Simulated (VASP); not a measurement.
# BaZrO3 (Pm-3m) in VASP: a series of runs

Aim: see how the results for BaZrO3 move with the level of theory and the settings. Levels: r2SCAN, LDA. Tasks: single point.

Program: VASP 6.6.1. These are calculated values, not measurements. Logs are shortened: lines on timing, memory, paths and dates and some standing lists are left out, and cuts for length are marked.

## Step 1: The cell of the first run

The structure is cubic, space group Pm-3m (No. 221). The conventional cell has a = 4.205 Å, b = 4.205 Å, c = 4.205 Å, α = 90.00°, β = 90.00°, γ = 90.00°. Ba (site symmetry m-3m) has 12 O at 2.97 Å and 8 Zr at 3.64 Å within 3.9 Å. Within 2.8 Å of Zr (site symmetry m-3m) lie 6 O at 2.10 Å. O (site symmetry 4/mmm) has 2 Zr at 2.10 Å within 2.8 Å.

## Step 2: Single point, r2SCAN

POSCAR

```
BaZrO3
1.0
    4.2053551806      0.0000000000      0.0000000000
    0.0000000000      4.2053551806      0.0000000000
    0.0000000000      0.0000000000      4.2053551806
Ba Zr O
1 1 3
Direct
    0.0000000000      0.0000000000      0.0000000000
    0.5000000000      0.5000000000      0.5000000000
    0.5000000000      0.5000000000      0.0000000000
    0.5000000000      0.0000000000      0.5000000000
    0.0000000000      0.5000000000      0.5000000000
```

INCAR.step1

```
PREC     = Accurate       # precision mode
ENCUT    = 1480           # plane-wave cutoff, eV
ISMEAR   = 0              # smearing method
SIGMA    = 0.01           # smearing width, eV
LREAL    = F              # projectors in reciprocal space
LASPH    = T              # aspherical terms in the spheres
NELM     = 120            # most SCF steps
NBANDS   = 28             # bands
GGA      = PE             # functional
ALGO     = Normal         # electronic algorithm
EDIFF    = 1E-5           # SCF threshold, eV
LWAVE    = T              # write WAVECAR
LCHARG   = F              # write CHGCAR
GGA_COMPAT= F
```

INCAR.step2

```
PREC     = Accurate       # precision mode
ENCUT    = 1480           # plane-wave cutoff, eV
EDIFF    = 1E-6           # SCF threshold, eV
ISMEAR   = 0              # smearing method
SIGMA    = 0.01           # smearing width, eV
LREAL    = F              # projectors in reciprocal space
LASPH    = T              # aspherical terms in the spheres
NELM     = 120            # most SCF steps
ALGO     = Normal         # electronic algorithm
ISIF     = 2              # what is computed and relaxed
LWAVE    = F              # write WAVECAR
LCHARG   = F              # write CHGCAR
METAGGA  = R2SCAN         # meta-GGA
LMIXTAU  = T            
NBANDS   = 28             # bands
ISTART   = 1            
GGA_COMPAT= F
```

KPOINTS

```
Automatic mesh
0
Gamma
  6 6 6
```

Potentials or basis: VASP PAW PBE potentials, release 64 (Ba_sv, Zr_sv, O_h).

The run is started by

```console
$ cat potpaw_PBE.64/Ba_sv/POTCAR potpaw_PBE.64/Zr_sv/POTCAR potpaw_PBE.64/O_h/POTCAR > POTCAR
$ cp INCAR.step1 INCAR
$ mpirun -np 1 vasp_std > vasp.out
$ cp INCAR.step2 INCAR
$ mpirun -np 1 vasp_std > vasp.out
```

OUTCAR:

```text
PREC = Accurate
   ENCUT = 1480
   EDIFF = 1E-6
   ISMEAR = 0
   LREAL = F
   LASPH = T
   NELM = 120
   ISIF = 2
   METAGGA = R2SCAN
   ISTART = 1

 ion  position               nearest neighbor table
   1  0.000  0.000  0.000-   3 2.97   4 2.97   5 2.97   4 2.97   5 2.97   3 2.97   5 2.97   5 2.97
                             3 2.97   4 2.97   4 2.97   3 2.97   2 3.64   2 3.64   2 3.64   2 3.64
   2  0.500  0.500  0.500-   3 2.10   4 2.10   5 2.10   3 2.10   4 2.10   5 2.10   1 3.64   1 3.64
                             1 3.64   1 3.64   1 3.64   1 3.64   1 3.64   1 3.64
   3  0.500  0.500  0.000-   2 2.10   2 2.10   1 2.97   1 2.97   1 2.97   1 2.97
   4  0.500  0.000  0.500-   2 2.10   2 2.10   1 2.97   1 2.97   1 2.97   1 2.97
   5  0.000  0.500  0.500-   2 2.10   2 2.10   1 2.97   1 2.97   1 2.97   1 2.97

  LATTYP: Found a simple cubic cell.
 ALAT       =     4.2053551806

  Lattice vectors:

 A1 = (   4.2053551806,   0.0000000000,   0.0000000000)
 A2 = (   0.0000000000,   4.2053551806,   0.0000000000)
 A3 = (   0.0000000000,   0.0000000000,   4.2053551806)

Analysis of symmetry for initial positions (statically):
=====================================================================
 Subroutine PRICEL returns:
 Original cell was already a primitive cell.

 Routine SETGRP: Setting up the symmetry group for a
 simple cubic supercell.

 Subroutine GETGRP returns: Found 48 space group operations
 (whereof 48 operations were pure point group operations)
 out of a pool of 48 trial point group operations.

The static configuration has the point symmetry O_h .

Analysis of symmetry for dynamics (positions and initial velocities):
=====================================================================
 Subroutine PRICEL returns:
 Original cell was already a primitive cell.

 Routine SETGRP: Setting up the symmetry group for a
 simple cubic supercell.

 Subroutine GETGRP returns: Found 48 space group operations
 (whereof 48 operations were pure point group operations)
 out of a pool of 48 trial point group operations.

The dynamic configuration has the point symmetry O_h .

 Subroutine INISYM returns: Found 48 space group operations
 (whereof 48 operations are pure point group operations),
 and found     1 'primitive' translations

----------------------------------------------------------------------------------------
[... 93 lines left out ...]
   NELM   =    120;   NELMIN=  2; NELMDL=  0     # of ELM steps
   EDIFF  = 0.1E-05   stopping-criterion for ELM
   LREAL  =      F    real-space projection
   EDIFFG = 0.1E-04   stopping-criterion for IOM
   NSW    =      0    number of steps for IOM
   IBRION =     -1    ionic relax: 0-MD 1-quasi-New 2-CG
   NFREE  =      0    steps in history (QN), initial steepest desc. (CG)
   ISIF   =      2    stress and relaxation
   ISYM   =      2    0-nonsym 1-usesym 2-fastsym
   POTIM  = 0.5000    time-step for ionic-motion
   TEBEG  =    0.0;   TEEND  =   0.0 temperature during run
   PSTRESS=    0.0 pullay stress
   NELECT =      40.0000    total number of electrons
   NUPDOWN=      -1.0000    fix difference up-down
   EMIN   =  10.00;   EMAX   =-10.00  energy-range for DOS
   EFERMI =   0.00;   METHOD = LEGACY
   ISMEAR =     0;   SIGMA  =   0.01  broadening in eV -4-tet -1-fermi 0-gaus
   EFERMI_NEDOS =   21; number of points for ismear=-14 and -15
   IALGO  =     38    algorithm
   IMIX   =      4    mixing-type and parameters
     AMIX     =   0.40;   BMIX     =  1.00
     AMIX_MAG =   1.60;   BMIX_MAG =  1.00
  volume/ion in A,a.u.               =      14.87       100.38
  Fermi-wavevector in a.u.,A,eV,Ry     =   1.331350  2.515886 24.116218  1.772492
  Thomas-Fermi vector in A             =   2.460367
   LORBIT       =      0    0 simple, 1 ext, 2 COOP (PROOUT), +10 PAW based schemes
   METAGGA = R2SCAN    functional components
   LHFCALC =     F    Hartree Fock is set to
   AEXX    =    0.0000 exact exchange contribution
   IVDW    =     0    specifies the selected vdW correction
   LEPSILON=     F    determine dielectric tensor
   LRPA    =     F    only Hartree local field effects (RPA)
 non-spin polarized calculation
 Gauss-broadening in eV      SIGMA  =   0.01
  energy-cutoff  :     1480.00
  volume of cell :       74.37
 maximum number of plane-waves:      9771
 NGX is ok and might be reduce to    54
   NGX = 27   NGY = 27   NGZ = 27

 number of electron      39.9999996 magnetization

 Free energy of the ion-electron system (eV)
  ---------------------------------------------------
  ext. energy  EPLUGINS =         0.00000000
  ---------------------------------------------------
  free energy    TOTEN  =       -85.14218932 eV

  energy without entropy =      -85.14218932  energy(sigma->0) =      -85.14218932

 E-fermi :   3.8643     XC(G=0): -11.3396

 val. band max:        3.7162975051   @ k =   0.5000   0.5000   0.5000
 cond. band min:       7.4062850161   @ k =   0.0000   0.0000   0.0000
 fundamental gap:      3.6899875110
 Fermi energy:         3.8642541921

 k-point     1 :       0.0000    0.0000    0.0000
  band No.  band energies     occupation
      1     -44.8533      2.00000
      2     -22.3078      2.00000
      3     -22.2822      2.00000
      4     -22.2822      2.00000
      5     -22.2822      2.00000
      6     -13.6035      2.00000
[... 609 lines left out ...]
     27      13.4010      0.00000
     28      13.4010      0.00000

------------------------ aborting loop because EDIFF is reached ----------------------------------------

  FORCE on cell =-STRESS in cart. coord.  units (eV):
  Direction    XX          YY          ZZ          XY          YZ          ZX
  --------------------------------------------------------------------------------------
  -------------------------------------------------------------------------------------
  Total        0.4025006      0.4025006      0.4025006     -0.0000000     -0.0000000      0.0000000
  in kB        8.6709966      8.6709966      8.6709966     -0.0000000     -0.0000000      0.0000000
  external PRESSURE =       8.6709966 kB  Pullay stress =       0.0000000 kB

 VOLUME and BASIS-vectors are now :
 -----------------------------------------------------------------------------
  energy-cutoff  :     1480.00
  volume of cell :       74.37
      direct lattice vectors                 reciprocal lattice vectors
     4.205355181  0.000000000  0.000000000     0.237792043  0.000000000  0.000000000
     0.000000000  4.205355181  0.000000000     0.000000000  0.237792043  0.000000000
     0.000000000  0.000000000  4.205355181     0.000000000  0.000000000  0.237792043

 POSITION                                       TOTAL-FORCE (eV/Angst)
 -----------------------------------------------------------------------------------
      0.00000      0.00000      0.00000         0.000000      0.000000      0.000000
      2.10268      2.10268      2.10268         0.000000      0.000000      0.000000
      2.10268      2.10268      0.00000         0.000000      0.000000      0.000000
      2.10268      0.00000      2.10268         0.000000      0.000000      0.000000
      0.00000      2.10268      2.10268         0.000000      0.000000      0.000000
 -----------------------------------------------------------------------------------
    total drift:                                0.000000      0.000000      0.000000

  FREE ENERGIE OF THE ION-ELECTRON SYSTEM (eV)
  ---------------------------------------------------
  free  energy   TOTEN  =       -85.1421893208 eV

  energy  without entropy=      -85.1421893208  energy(sigma->0) =      -85.14218932
```

OUTCAR.step1:

```text
PREC = Accurate
   ENCUT = 1480
   ISMEAR = 0
   LREAL = F
[... 848 lines left out ...]
      2.10268      2.10268      2.10268         0.000000      0.000000      0.000000
      2.10268      2.10268      0.00000         0.000000      0.000000      0.000000
      2.10268      0.00000      2.10268         0.000000      0.000000      0.000000
      0.00000      2.10268      2.10268         0.000000      0.000000      0.000000
 -----------------------------------------------------------------------------------
    total drift:                                0.000000      0.000000      0.000000

  FREE ENERGIE OF THE ION-ELECTRON SYSTEM (eV)
  ---------------------------------------------------
  free  energy   TOTEN  =       -41.7323665240 eV

  energy  without entropy=      -41.7323665240  energy(sigma->0) =      -41.73236652
```

It took 20 min on 1 thread of Intel Xeon Platinum 8124M at 3.00GHz (Skylake/Cascade Lake), shared host; peak memory 0.57 GiB.

Results:

```
Free energy            : -85.1422 eV
Pressure               : 0.9 GPa
Band gap on the k mesh : 3.69 eV (least direct gap 3.94 eV)
```

Levels at points of the mesh, in eV from the valence-band top:
```
           k point  band 17  band 18  band 19  band 20  band 21  band 22  band 23  band 24
(0.00, 0.00, 0.00)    -1.00    -0.25    -0.25    -0.25     3.69     3.69     3.69     5.16
(0.50, 0.00, 0.00)    -1.71    -1.66    -0.49    -0.49     4.12     6.16     6.16     6.93
(0.50, 0.50, 0.00)    -0.94    -0.94    -0.84    -0.07     6.13     6.13     6.94     7.08
(0.50, 0.50, 0.50)    -2.55     0.00     0.00     0.00     6.59     6.59     6.59     7.46
```

Caveat: the PAW data sets were made with another functional, which shifts forces and pressure a little; spin-orbit coupling is left out, which moves the levels of the heavy elements. A k mesh can miss the band edges.

## Step 3: Single point, LDA

INCAR

```
ALGO = Normal ; EDIFF = 1E-6
ENCUT = 1340 ; GGA_COMPAT = False
ISIF = 2 ; ISMEAR = 0
LASPH = True ; LCHARG = False
LREAL = False ; LWAVE = False
NBANDS = 28 ; NELM = 120
PREC = Accurate ; SIGMA = 0.01
```

KPOINTS

```
k-points
0
Gamma
  6 6 6
```

POSCAR is that of step 2.

Potentials or basis: VASP PAW LDA potentials, release 64 (Ba_sv, Zr_sv, O_h).

The run is started by

```console
$ cat potpaw_LDA.64/Ba_sv/POTCAR potpaw_LDA.64/Zr_sv/POTCAR potpaw_LDA.64/O_h/POTCAR > POTCAR
$ mpirun -np 1 vasp_std > vasp.out
```

Wall time 6.3 min (1 thread of AMD EPYC, shared host); peak memory 0.38 GiB.

Results (log left out):

| Quantity | Value |
| --- | --- |
| Free energy | -45.7271 eV |
| Pressure | -5.5 GPa |
| Band gap on the k mesh | 3.05 eV (least direct gap 3.28 eV) |

Levels at points of the mesh, in eV from the valence-band top:
| k point | band 16 | band 17 | band 18 | band 19 | band 20 | band 21 | band 22 | band 23 | band 24 | band 25 |
| --- | --- | --- | --- | --- | --- | --- | --- | --- | --- | --- |
| (0.00, 0.00, 0.00) | -0.99 | -0.99 | -0.23 | -0.23 | -0.23 | 3.05 | 3.05 | 3.05 | 4.51 | 4.51 |
| (0.50, 0.00, 0.00) | -1.75 | -1.75 | -1.70 | -0.46 | -0.46 | 3.50 | 5.59 | 5.59 | 6.30 | 6.53 |
| (0.50, 0.50, 0.00) | -2.43 | -0.93 | -0.93 | -0.81 | -0.08 | 5.56 | 5.56 | 6.34 | 6.41 | 7.57 |
| (0.50, 0.50, 0.50) | -2.55 | -2.55 | 0.00 | 0.00 | 0.00 | 5.88 | 5.88 | 5.88 | 6.89 | 6.89 |

Caveat: the cell stands under tension; spin-orbit coupling is left out, which moves the levels of the heavy elements.

## Step 4: Single point, r2SCAN

POSCAR is that of step 3.

INCAR.step1

```
PREC = Accurate
ENCUT = 1480
ISMEAR = -1
SIGMA = 0.02
LREAL = F
LASPH = T
NELM = 120
NBANDS = 28
GGA = PE
ALGO = Normal
EDIFF = 1E-5
LWAVE = T
LCHARG = F
GGA_COMPAT = F
```

INCAR.step2

```
PREC = Accurate
ENCUT = 1480
EDIFF = 1E-6
ISMEAR = -1
SIGMA = 0.02
LREAL = F
LASPH = T
NELM = 120
ALGO = Normal
ISIF = 2
LWAVE = F
LCHARG = T
METAGGA = R2SCAN
LMIXTAU = T
LELF = T
LVHAR = T
NBANDS = 28
ISTART = 1
GGA_COMPAT = F
```

KPOINTS

```
Automatic mesh
0
Gamma
  6 6 6
```

Potentials or basis: VASP PAW PBE potentials, release 64 (Ba_sv, Zr_sv, O_h).

The run is started by

```console
$ cat potpaw_PBE.64/Ba_sv/POTCAR potpaw_PBE.64/Zr_sv/POTCAR potpaw_PBE.64/O_h/POTCAR > POTCAR
$ cp INCAR.step1 INCAR
$ mpirun -np 1 vasp_std > vasp.out
$ cp INCAR.step2 INCAR
$ mpirun -np 1 vasp_std > vasp.out
```

Wall time 9.4 min (1 thread of Intel Xeon Platinum 8488C (Sapphire Rapids), shared host); peak memory 0.58 GiB.

The run converged. Its results:

- Free energy: -85.1422 eV
- Pressure: 0.9 GPa
- Band gap on the k mesh: 3.69 eV (least direct gap 3.94 eV)

Levels at points of the mesh, in eV from the valence-band top:
| k point | band 16 | band 17 | band 18 | band 19 | band 20 | band 21 | band 22 | band 23 | band 24 | band 25 |
| --- | --- | --- | --- | --- | --- | --- | --- | --- | --- | --- |
| (0.00, 0.00, 0.00) | -1.00 | -1.00 | -0.25 | -0.25 | -0.25 | 3.69 | 3.69 | 3.69 | 5.16 | 5.16 |
| (0.50, 0.00, 0.00) | -1.71 | -1.71 | -1.66 | -0.49 | -0.49 | 4.12 | 6.16 | 6.16 | 6.93 | 7.26 |
| (0.50, 0.50, 0.00) | -2.35 | -0.94 | -0.94 | -0.84 | -0.07 | 6.13 | 6.13 | 6.94 | 7.08 | 8.22 |
| (0.50, 0.50, 0.50) | -2.55 | -2.55 | 0.00 | 0.00 | 0.00 | 6.59 | 6.59 | 6.59 | 7.46 | 7.46 |

Caveat: the PAW data sets were made with another functional, which shifts forces and pressure a little; spin-orbit coupling is left out, which moves the levels of the heavy elements.

## Step 5: Overview

| level | potentials or basis | cutoff (eV) | smearing | gap on the mesh (eV) | pressure (GPa) |
| --- | --- | --- | --- | --- | --- |
| r2SCAN | VASP PAW PBE potentials, release 64 (Ba_sv, Zr_sv, O_h) | 1480 | gaussian 0.01 eV | 3.69 | 0.9 |
| LDA | VASP PAW LDA potentials, release 64 (Ba_sv, Zr_sv, O_h) | 1340 | gaussian 0.01 eV | 3.05 | -5.5 |
| r2SCAN | VASP PAW PBE potentials, release 64 (Ba_sv, Zr_sv, O_h) | 1480 | fermi-dirac 0.02 eV | 3.69 | 0.9 |

Alike in all rows: task single point; no spin polarisation; cell a = 4.205 Å, 5 atoms; k mesh 6 × 6 × 6.

Caveats: spin-orbit coupling is left out, which moves the levels of the heavy elements; the PAW data sets were made with another functional, which shifts forces and pressure a little (at least some runs); the cell stands under tension (at least some runs).

Total energies depend on the potentials used, so only differences within one code and one set of settings carry meaning.
